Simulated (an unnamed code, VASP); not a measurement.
**Two plane-wave programs on Cu**

Contents of INCAR:

```
ALGO = Normal
EDIFF = 1E-6
ENCUT = 520
GGA = PE
GGA_COMPAT = False
ISIF = 2
ISMEAR = 0
ISPIN = 2
LASPH = True
LCHARG = False
LDAU = True
LDAUJ = 0
LDAUL = 2
LDAUPRINT = 1
LDAUTYPE = 2
LDAUU = 4
LMAXMIX = 4
LORBIT = 11
LREAL = False
LWAVE = False
MAGMOM = 1 1
NBANDS = 22
NELM = 200
PREC = Accurate
SIGMA = 0.1
```

KPOINTS

```
k-points
0
Gamma
  8 4 6
```

POSCAR

```
Cu
1.0
    3.1819910000      0.0000000000      0.0000000000
    0.0000000000      5.8962750000      0.0000000000
    0.0000000000      0.0000000000      4.6240710000
Cu
2
Direct
    0.0000000000      0.2064640000      0.6761160000
    0.5000000000      0.7935360000      0.1761160000
```

Input for the unnamed code:

```yaml
crystal:
  lattice:
    - [3.181991, 0.0, 0.0]
    - [0.0, 5.896275, 0.0]
    - [0.0, 0.0, 4.624071]
  atoms:
    - { symbol: Cu, position: [0.0, 0.206464, 0.676116], spin: 1.0 }
    - { symbol: Cu, position: [0.5, 0.793536, 0.176116], spin: 1.0 }
magnetization:
  spin_polarized: true
basis:
  ecutwfc: 420
  fft_grid_basis: typed
kpoints:
  mp_grid: { grid: [8, 4, 6] }
hamiltonian:
  xc: pbe
  hubbard: { sites: [{ species: Cu, l: d, u_eff: 4.0 }] }
  pseudopotentials: { kind: paw }
scf:
  occupations: { method: gaussian, width: 0.1 }
output:
  forces: true
  stress: true
  eigenvalues: true
  bader: true
  write_density: true
  volumetric_format: npy
  populations: true
```

Alike in both runs: task single point; functional PBE; k mesh 8 × 4 × 6; occupations gaussian, width 0.1 eV; collinear spin; Hubbard terms Cu d U = 4.0 eV.

|  | VASP | unnamed code |
| --- | --- | --- |
| version | VASP 6.6.1 | unnamed code |
| potentials or method | VASP PAW PBE potentials, release 64 (Cu) | scalar-relativistic, plane waves, PAW |
| plane-wave cutoff (eV) | 520 | 420 |
| valence electrons in the cell | 22 | 38 |

The unnamed code gave:

| Item | Value |
| --- | --- |
| gap on the k mesh at the Fermi level (eV) | none |
| rms of the force components (eV/Å) | 0.235 |
| net moment per atom (μB) | 0.00 |

Problem. What did VASP give for the same quantities?

Solution. gap on the k mesh at the Fermi level (eV): none; rms of the force components (eV/Å): 0.216; net moment per atom (μB): 0.00.

The programs project onto different local orbitals, so the same U acts differently, and such runs can settle in different states. Atom by atom the forces differ by 0.019 eV/Å (rms over components). A gap of «none» marks a metal or a gap that the smearing closes. VASP's potentials hold 22 valence electrons a cell and the unnamed code's 38, so a difference there can come from the potentials and not from the codes. The unnamed code's warnings: filled band counts differ across k points, seeded moment not kept.

Cost of the runs:

- unnamed code: 31 s of wall time on 2 threads of an Arm Neoverse N1, started by `dft run input.yaml --threads 2 --pin off --max-ram 4096MiB --backend cpu --events-out ev --progress --plain --runs-dir out`.

Each run was timed once on a host shared with other jobs, which can slow it. A time includes anything else that the run computed. The unnamed code was a development build. These times show the scale of the cost.
